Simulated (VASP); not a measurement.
# Pb (Fd-3m) in VASP: single point with PBEsol

Aim: the single point of Pb with PBEsol.

Everything below comes from runs of VASP 6.6.1. Logs are shortened: lines on timing, memory, paths and dates and some standing lists are left out, and cuts for length are marked.

## (1) The cell of the first run

Symmetry: Fd-3m, No. 227, cubic system. Conventional cell: a = 6.868 Å, b = 6.868 Å, c = 6.868 Å, α = 90.00°, β = 90.00°, γ = 90.00°. Pb (site symmetry -43m) has 4 Pb at 2.97 Å within 3.9 Å.

This isn't the form of Pb at room conditions, which is fcc.

## (2) Single point, PBEsol

INCAR

```
SYSTEM = Pb
  ALGO = Normal
  EDIFF = 1E-6
  ENCUT = 500
  GGA = PS
  GGA_COMPAT = .FALSE.
  ISIF = 2
  ISMEAR = -1
  LASPH = .TRUE.
  LCHARG = .FALSE.
  LREAL = .FALSE.
  LWAVE = .FALSE.
  NBANDS = 21
  NELM = 120
  PREC = Accurate
  SIGMA = 0.1
```

KPOINTS

```
k-points
0
G
  10 10 10
  0 0 0
```

POSCAR

```
Pb
1.0
    0.0000000000      3.4340043705      3.4340043705
    3.4340043705      0.0000000000      3.4340043705
    3.4340043705      3.4340043705      0.0000000000
Pb
2
Direct
   -0.1250000000     -0.1250000000     -0.1250000000
    0.1250000000      0.1250000000      0.1250000000
```

Potentials or basis: VASP PAW PBE potentials, release 64 (Pb_d).

Started as:

```
$ cat potpaw_PBE.64/Pb_d/POTCAR > POTCAR
$ mpirun -np 1 vasp_std > vasp.out
```

OUTCAR:

```text
SYSTEM = Pb
   EDIFF = 1E-6
   ENCUT = 500
   GGA = PS
   ISIF = 2
   ISMEAR = -1
   LASPH = .TRUE.
   LREAL = .FALSE.
   NELM = 120
   PREC = Accurate

 ion  position               nearest neighbor table
   1  0.875  0.875  0.875-   2 2.97   2 2.97   2 2.97   2 2.97
   2  0.125  0.125  0.125-   1 2.97   1 2.97   1 2.97   1 2.97

  LATTYP: Found a face centered cubic cell.
 ALAT       =     6.8680087410

  Lattice vectors:

 A1 = (   0.0000000000,   3.4340043705,   3.4340043705)
 A2 = (   3.4340043705,   0.0000000000,   3.4340043705)
 A3 = (   3.4340043705,   3.4340043705,   0.0000000000)

Analysis of symmetry for initial positions (statically):
=====================================================================
 Subroutine PRICEL returns:
 Original cell was already a primitive cell.

 Routine SETGRP: Setting up the symmetry group for a
 face centered cubic supercell.

 Subroutine GETGRP returns: Found 48 space group operations
 (whereof 12 operations were pure point group operations)
 out of a pool of 48 trial point group operations.

The static configuration has the point symmetry D_3d.
 The point group associated with its full space group is O_h .

Analysis of symmetry for dynamics (positions and initial velocities):
=====================================================================
 Subroutine PRICEL returns:
 Original cell was already a primitive cell.

 Routine SETGRP: Setting up the symmetry group for a
 face centered cubic supercell.

 Subroutine GETGRP returns: Found 48 space group operations
 (whereof 12 operations were pure point group operations)
 out of a pool of 48 trial point group operations.

The dynamic configuration has the point symmetry D_3d.
 The point group associated with its full space group is O_h .

 Subroutine INISYM returns: Found 48 space group operations
 (whereof 12 operations are pure point group operations),
 and found     1 'primitive' translations

----------------------------------------------------------------------------------------

                                     Primitive cell

  volume of cell :      80.9902

  direct lattice vectors                    reciprocal lattice vectors
     0.000000000  3.434004370  3.434004370    -0.145602610  0.145602610  0.145602610
     3.434004370  0.000000000  3.434004370     0.145602610 -0.145602610  0.145602610
     3.434004370  3.434004370  0.000000000     0.145602610  0.145602610 -0.145602610

  length of vectors
     4.856415554  4.856415554  4.856415554     0.252191119  0.252191119  0.252191119

  position of ions in fractional coordinates (direct lattice)
     0.875000000  0.875000000  0.875000000
     0.125000000  0.125000000  0.125000000

  ion indices of the primitive-cell ions
   primitive index   ion index
                 1           1
                 2           2

----------------------------------------------------------------------------------------

 KPOINTS: k-points

Automatic generation of k-mesh.
 Grid dimensions read from file:
 generate k-points for:   10   10   10

 Generating k-lattice:

  Cartesian coordinates                     Fractional coordinates (reciprocal lattice)
    -0.014560261  0.014560261  0.014560261     0.100000000  0.000000000  0.000000000
     0.014560261 -0.014560261  0.014560261     0.000000000  0.100000000  0.000000000
     0.014560261  0.014560261 -0.014560261     0.000000000  0.000000000  0.100000000

  Length of vectors
     0.025219112  0.025219112  0.025219112

  Shift w.r.t. Gamma in fractional coordinates (k-lattice)
     0.000000000  0.000000000  0.000000000

 Subroutine IBZKPT returns following result:
 ===========================================

 Found     47 irreducible k-points:

 Following reciprocal coordinates:
            Coordinates               Weight
  0.000000  0.000000  0.000000      1.000000
  0.100000  0.000000  0.000000      8.000000
  0.200000  0.000000  0.000000      8.000000
  0.300000  0.000000  0.000000      8.000000
  0.400000  0.000000  0.000000      8.000000
  0.500000  0.000000  0.000000      4.000000
[... 16 lines left out ...]
  0.300000  0.300000  0.000000      6.000000
  0.400000  0.300000  0.000000     24.000000
 [... further k-points ...]
   k-points           NKPTS =     47   k-points in BZ     NKDIM =     47   number of bands    NBANDS=     21
   number of dos      NEDOS =    301   number of ions     NIONS =      2
   total plane-waves  NPLWV =  46656
   dimension x,y,z NGX =    36 NGY =   36 NGZ =   36
   dimension x,y,z NGXF=    72 NGYF=   72 NGZF=   72
   ions per type =               2
   NGX,Y,Z   is equivalent  to a cutoff of  12.32, 12.32, 12.32 a.u.
   NGXF,Y,Z  is equivalent  to a cutoff of  24.65, 24.65, 24.65 a.u.
 SYSTEM =  Pb
   PREC   = accura    normal or accurate (medium, high low for compatibility)
   ISTART =      0    job   : 0-new  1-cont  2-samecut
   ICHARG =      2    charge: 1-file 2-atom 10-const
   ISPIN  =      1    spin polarized calculation?
   LNONCOLLINEAR =      F non collinear calculations
   LSORBIT =      F    spin-orbit coupling
   LASPH  =      T    aspherical Exc in radial PAW
   ENCUT  =  500.0 eV  36.75 Ry    6.06 a.u.   8.85  8.85  8.85*2*pi/ulx,y,z
   NELM   =    120;   NELMIN=  2; NELMDL= -5     # of ELM steps
   EDIFF  = 0.1E-05   stopping-criterion for ELM
   LREAL  =      F    real-space projection
   EDIFFG = 0.1E-04   stopping-criterion for IOM
   NSW    =      0    number of steps for IOM
   IBRION =     -1    ionic relax: 0-MD 1-quasi-New 2-CG
   NFREE  =      0    steps in history (QN), initial steepest desc. (CG)
   ISIF   =      2    stress and relaxation
   ISYM   =      2    0-nonsym 1-usesym 2-fastsym
   POTIM  = 0.5000    time-step for ionic-motion
   TEBEG  =    0.0;   TEEND  =   0.0 temperature during run
   PSTRESS=    0.0 pullay stress
   NELECT =      28.0000    total number of electrons
   NUPDOWN=      -1.0000    fix difference up-down
   EMIN   =  10.00;   EMAX   =-10.00  energy-range for DOS
   EFERMI =   0.00;   METHOD = LEGACY
   ISMEAR =    -1;   SIGMA  =   0.10  broadening in eV -4-tet -1-fermi 0-gaus
   EFERMI_NEDOS =   21; number of points for ismear=-14 and -15
   IALGO  =     38    algorithm
   IMIX   =      4    mixing-type and parameters
     AMIX     =   0.40;   BMIX     =  1.00
     AMIX_MAG =   1.60;   BMIX_MAG =  1.00
  volume/ion in A,a.u.               =      40.50       273.27
  Fermi-wavevector in a.u.,A,eV,Ry     =   1.148991  2.171278 17.962147  1.320181
  Thomas-Fermi vector in A             =   2.285663
   LORBIT       =      0    0 simple, 1 ext, 2 COOP (PROOUT), +10 PAW based schemes
   GGA     = PS    functional components
   LHFCALC =     F    Hartree Fock is set to
   AEXX    =    0.0000 exact exchange contribution
   IVDW    =     0    specifies the selected vdW correction
   LEPSILON=     F    determine dielectric tensor
   LRPA    =     F    only Hartree local field effects (RPA)
 non-spin polarized calculation
  energy-cutoff  :      500.00
  volume of cell :       80.99
 maximum number of plane-waves:      2085
   NGX = 17   NGY = 17   NGZ = 17

 number of electron      28.0000003 magnetization

 Free energy of the ion-electron system (eV)
  ---------------------------------------------------
  ext. energy  EPLUGINS =         0.00000000
  ---------------------------------------------------
  free energy    TOTEN  =        -7.35401838 eV

  energy without entropy =       -7.33597056  energy(sigma->0) =       -7.34499447

 E-fermi :   4.1979     XC(G=0):  -8.6373

 val. band max:        4.1360587876   @ k =   0.1000   0.1000   0.0000
 cond. band min:       4.3294195389   @ k =  -0.4000   0.1000   0.0000
 fundamental gap:      0.1933607513
 Fermi energy:         4.1979260959

 k-point     1 :       0.0000    0.0000    0.0000
  band No.  band energies     occupation
      1     -12.9354      2.00000
      2     -12.9354      2.00000
      3     -12.9354      2.00000
      4     -12.8564      2.00000
      5     -12.8564      2.00000
      6     -12.4190      2.00000
[... 13 lines left out ...]
     20      12.1398      0.00000
     21      12.1398      0.00000

 k-point     2 :       0.1000    0.0000    0.0000
  band No.  band energies     occupation
      1     -12.9463      2.00000
      2     -12.9463      2.00000
      3     -12.9330      2.00000
      4     -12.8410      2.00000
      5     -12.8410      2.00000
      6     -12.4384      2.00000
[... 13 lines left out ...]
     20      11.6139      0.00000
     21      11.6143      0.00000

 k-point     3 :       0.2000    0.0000    0.0000
  band No.  band energies     occupation
      1     -12.9639      2.00000
      2     -12.9639      2.00000
      3     -12.9267      2.00000
      4     -12.8125      2.00000
      5     -12.8125      2.00000
      6     -12.4642      2.00000
[... 13 lines left out ...]
     20      11.2809      0.00000
     21      11.2809      0.00000

 k-point     4 :       0.3000    0.0000    0.0000
  band No.  band energies     occupation
      1     -12.9765      2.00000
      2     -12.9765      2.00000
      3     -12.9187      2.00000
      4     -12.7885      2.00000
      5     -12.7885      2.00000
      6     -12.4830      2.00000
[... 13 lines left out ...]
     20      11.4594      0.00000
     21      11.4594      0.00000

 k-point     5 :       0.4000    0.0000    0.0000
  band No.  band energies     occupation
      1     -12.9827      2.00000
      2     -12.9827      2.00000
      3     -12.9120      2.00000
      4     -12.7750      2.00000
      5     -12.7750      2.00000
      6     -12.4922      2.00000
[... 13 lines left out ...]
     20      12.0953      0.00000
     21      12.0953      0.00000

 k-point     6 :       0.5000    0.0000    0.0000
  band No.  band energies     occupation
      1     -12.9845      2.00000
      2     -12.9845      2.00000
      3     -12.9093      2.00000
      4     -12.7711      2.00000
      5     -12.7711      2.00000
      6     -12.4944      2.00000
[... 13 lines left out ...]
     20      12.0793      0.00000
     21      12.6087      0.00000

 k-point     7 :       0.1000    0.1000    0.0000
  band No.  band energies     occupation
      1     -12.9466      2.00000
      2     -12.9429      2.00000
      3     -12.9429      2.00000
      4     -12.8448      2.00000
      5     -12.8252      2.00000
      6     -12.4744      2.00000
[... 13 lines left out ...]
     20      10.8040      0.00000
     21      12.3719      0.00000
[... 291 lines left out ...]
      1     -13.0244      2.00000
      2     -12.9991      2.00000
      3     -12.8543      2.00000
      4     -12.7360      2.00000
      5     -12.7169      2.00000
      6     -12.5762      2.00000
[... 13 lines left out ...]
     20      11.8955      0.00000
     21      11.9466      0.00000

 k-point    21 :      -0.3000    0.2000    0.0000
  band No.  band energies     occupation
      1     -13.0143      2.00000
      2     -12.9996      2.00000
      3     -12.8612      2.00000
      4     -12.7674      2.00000
      5     -12.7188      2.00000
      6     -12.5541      2.00000
[... 13 lines left out ...]
     20      11.2987      0.00000
     21      12.5189      0.00000

 k-point    22 :      -0.2000    0.2000    0.0000
  band No.  band energies     occupation
      1     -12.9936      2.00000
      2     -12.9932      2.00000
      3     -12.8883      2.00000
      4     -12.7908      2.00000
      5     -12.7447      2.00000
      6     -12.5348      2.00000
[... 13 lines left out ...]
     20      11.3461      0.00000
     21      11.9113      0.00000

 k-point    23 :       0.3000    0.3000    0.0000
  band No.  band energies     occupation
      1     -12.9826      2.00000
      2     -12.9826      2.00000
      3     -12.9384      2.00000
      4     -12.7597      2.00000
      5     -12.6801      2.00000
      6     -12.6577      2.00000
[... 13 lines left out ...]
     20      12.2040      0.00000
     21      13.4353      0.00000

 k-point    24 :       0.4000    0.3000    0.0000
  band No.  band energies     occupation
      1     -13.0026      2.00000
      2     -12.9919      2.00000
      3     -12.9070      2.00000
      4     -12.7288      2.00000
      5     -12.6954      2.00000
      6     -12.6455      2.00000
[... 13 lines left out ...]
     20      12.7570      0.00000
     21      13.6131      0.00000

 [... further k-points ...]
[... 5 lines left out ...]
  --------------------------------------------------------------------------------------
  -------------------------------------------------------------------------------------
  Total        0.2623094      0.2623094      0.2623094     -0.0000000      0.0000000     -0.0000000
  in kB        5.1890983      5.1890983      5.1890983     -0.0000000      0.0000000     -0.0000000
  external PRESSURE =       5.1890983 kB  Pullay stress =       0.0000000 kB

 VOLUME and BASIS-vectors are now :
 -----------------------------------------------------------------------------
  energy-cutoff  :      500.00
  volume of cell :       80.99
      direct lattice vectors                 reciprocal lattice vectors
     0.000000000  3.434004370  3.434004370    -0.145602610  0.145602610  0.145602610
     3.434004370  0.000000000  3.434004370     0.145602610 -0.145602610  0.145602610
     3.434004370  3.434004370  0.000000000     0.145602610  0.145602610 -0.145602610

 POSITION                                       TOTAL-FORCE (eV/Angst)
 -----------------------------------------------------------------------------------
      6.00951      6.00951      6.00951         0.000000     -0.000000     -0.000000
      0.85850      0.85850      0.85850        -0.000000      0.000000      0.000000
 -----------------------------------------------------------------------------------
    total drift:                                0.000000      0.000000      0.000000

  FREE ENERGIE OF THE ION-ELECTRON SYSTEM (eV)
  ---------------------------------------------------
  free  energy   TOTEN  =        -7.3540183839 eV

  energy  without entropy=       -7.3359705597  energy(sigma->0) =       -7.34499447
```

It took 51 s on 1 thread of Intel Xeon (Emerald Rapids), shared host; peak memory 0.23 GiB.

Results:

```
Free energy            : -7.3540 eV
Pressure               : 0.5 GPa
Band gap on the k mesh : zero (bands 14 and 15 overlap by 1.16 eV)
```

Caveat: the PAW data sets were made with another functional, which shifts forces and pressure a little; spin-orbit coupling is left out, which moves the levels of the heavy elements.

The gap in the log of VASP goes by the Fermi energy; the results here count the filled bands.